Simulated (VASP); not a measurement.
Wanted: the native input for a VASP 6.6.1 run.

```
Task                   : single point
Functional             : PBE
Potentials or basis    : VASP PAW PBE potentials, release 64 (Ga_d, Sb)
Cutoff                 : 520 eV
k mesh                 : 8 × 8 × 8
Occupations            : fermi-dirac, width 0.02 eV
Spin                   : no spin polarisation
Dipole correction      : no
Further INCAR settings : ALGO = Normal; EDIFF = 1e-07; NBANDS = 16
```

The structure of GaSb lies in POSCAR:

```
GaSb
1.0
   -0.0879248255      3.0699303363      3.0699303363
    3.0699303363     -0.0879248255      3.0699303363
    3.0699303363      3.0699303363     -0.0879248255
Ga Sb
1 1
Direct
   -0.0019468789     -0.0019468789     -0.0019468789
    0.2519468789      0.2519468789      0.2519468789
```

This cell differs from its parent crystal: epitaxial 111 strain +3.0%.

The input as run:

INCAR

```
SYSTEM = GaSb
PREC = Accurate
ENCUT = 520
EDIFF = 1E-7
ISMEAR = -1
SIGMA = 0.02
LREAL = .FALSE.
LASPH = .TRUE.
NELM = 100
ALGO = Normal
ISIF = 2
LWAVE = .FALSE.
LCHARG = .TRUE.
GGA = PE
LELF = .TRUE.
LVHAR = .TRUE.
NBANDS = 16
```

KPOINTS

```
Automatic mesh
0
G
  8 8 8
  0 0 0
```

Potentials or basis: VASP PAW PBE potentials, release 64 (Ga_d, Sb).

Run with:

```bash
$ cat potpaw_PBE.64/Ga_d/POTCAR potpaw_PBE.64/Sb/POTCAR > POTCAR
$ mpirun -np 1 vasp_std > vasp.out
```

Results of the run:

```yaml
Pressure: -0.2 GPa
Largest_force: 0.031 eV/Å
Band_gap_on_the_k_mesh: 0.04 eV (least direct gap 0.29 eV)
```

Caveat: the cell differs from its parent crystal (epitaxial 111 strain +3.0%); the smearing spreads over this small gap; semilocal functionals underestimate gaps, and a narrow one can read as zero; spin-orbit coupling is left out, which moves the levels of the heavy elements.

Run time: 74 s on 1 thread of Intel Xeon 8259CL (shared host), peak memory 0.22 GiB.
